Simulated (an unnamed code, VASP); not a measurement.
One calculation of Ni, two programs

```
Ni
1.0
    -1.41412    1.41412    1.41412
     1.41412   -1.41412    1.41412
     1.41412    1.41412   -1.41412
Ni
1
Direct
  0.00000 0.00000 0.00000
```

Alike in both runs: functional RPBE; k mesh 16 × 16 × 16; occupations fermi-dirac, width 0.05 eV; collinear spin.

The unnamed code relaxed the structure, and its values are those at the end. VASP's run is a single point on that final structure, the one shown.

```csv
,VASP,unnamed code
version,VASP 6.6.1,unnamed code
potentials or method,"VASP PAW PBE potentials, release 64 (Ni)","plane waves (420 eV) with PAW, scalar-relativistic"
plane-wave cutoff (eV),520,420
valence electrons in the cell,10,18
```

```csv
,VASP,unnamed code,unnamed code less VASP
pressure (GPa),0.1,0.0,-0.15
net moment per atom (μB),0.56,0.57,+0.005
size of the moment on the site where the two differ most (μB),0.57,0.60,+0.028
```

VASP's potentials were made for PBE, not for RPBE. Site moments also hang on the region over which each program counts them. VASP's potentials hold 10 valence electrons a cell and the unnamed code's 18, so a difference there can come from the potentials and not from the codes.

How long it took:

- unnamed code: 8.9 s of wall time on 2 threads of an Arm Neoverse V2.

Each run was timed once on a host shared with other jobs, which can slow it. The unnamed code's time covers its whole relaxation, of 5 steps. The unnamed code was a development build. These times show the scale of the cost.
